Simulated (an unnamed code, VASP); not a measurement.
**NiPt in VASP and in the unnamed code**

```
Ni Pt
1.0
     1.35360    0.78150    4.22965
    -1.35360    0.78150    4.22965
     0.00000   -1.56300    4.22965
Ni Pt
1 1
Direct
  0.00000 0.00000 0.00000
  0.50000 0.50000 0.50000
```

Alike in both runs: task single point; functional LDA; k mesh 9 × 9 × 9; occupations fermi-dirac, width 0.1 eV; collinear spin.

|  | VASP | unnamed code |
| --- | --- | --- |
| version | VASP 6.6.1 | unnamed code |
| potentials or method | VASP PAW LDA potentials, release 64 (Ni, Pt), cutoff 520 eV | all-electron LAPW, scalar-relativistic |

|  | VASP | unnamed code | unnamed code less VASP |
| --- | --- | --- | --- |
| net moment per atom (μB) | 0.41 | 0.43 | +0.023 |
| size of the moment on the site where the two differ most (μB) | 0.66 | 0.71 | +0.048 |

LDA's correlation is that of Perdew and Zunger in VASP and of Perdew and Wang (1992) in the unnamed code. Site moments also hang on the region over which each program counts them. The unnamed code ran all-electron here, and VASP with PAW potentials.

Spin-orbit coupling is off throughout.

How long it took:

|  | VASP | unnamed code |
| --- | --- | --- |
| wall time | not given | 44 s |
| run on | 1 core | 3 threads |
| processor | Intel Xeon 6975P-C (Granite Rapids) | Arm Neoverse V2 |
| launch command | `mpirun -np 1 vasp_std > vasp.out` | `dft run input.yaml --threads 3 --pin off --max-ram 6144MiB --backend cpu --events-out ev --progress --plain --runs-dir out` |

Each time is that of a single run on a host shared with other jobs, which can slow it. A time includes anything else that the run computed. The unnamed code was a development build. These times show the scale of the cost.
